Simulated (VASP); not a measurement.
Input of a VASP 6.6.1 run:

INCAR

```
PREC = Accurate
ENCUT = 520
EDIFF = 1E-6
ISMEAR = 0
SIGMA = 0.03
LREAL = F
LASPH = T
NELM = 100
ALGO = Normal
ISIF = 2
LWAVE = F
LCHARG = F
LDIPOL = T
IDIPOL = 3
DIPOL = 0.5 0.5 0.500
GGA = PE
IBRION = 2
NSW = 80
EDIFFG = -0.01
```

KPOINTS

```
Automatic mesh
0
Gamma
  8 8 1
```

POSCAR

```
SrTi2O5
1.0
    3.9365171079      0.0000000000      0.0000000000
    0.0000000000      3.9365171079      0.0000000000
    0.0000000000      0.0000000000     17.9365171079
Ti O Sr
2 5 1
Direct
    0.5000000000      0.5000000000      0.3902652872
    0.5000000000      0.5000000000      0.6097347128
    0.0000000000      0.5000000000      0.3902652872
    0.5000000000      0.0000000000      0.3902652872
    0.5000000000      0.5000000000      0.5000000000
    0.0000000000      0.5000000000      0.6097347128
    0.5000000000      0.0000000000      0.6097347128
    0.0000000000      0.0000000000      0.5000000000
```

Potentials or basis: VASP PAW PBE potentials, release 64 (Ti_sv, O, Sr_sv).

The run is started by

```sh
$ cat potpaw_PBE.64/Ti_sv/POTCAR potpaw_PBE.64/O/POTCAR potpaw_PBE.64/Sr_sv/POTCAR > POTCAR
$ mpirun -np 1 vasp_std > vasp.out
```

(1) What does it give for the energy gained by relaxing?

(2) What does it give for the band gap on the k mesh?

Results:

(1) 23.9 meV/atom.

(2) 1.09 eV, indirect (least direct gap 1.82 eV).

Run time: the PBE relaxation behind this (8 atoms in its input) took 49 min of wall time on one MPI rank of AMD EPYC 7571. The host was shared with other jobs, which can slow a run.
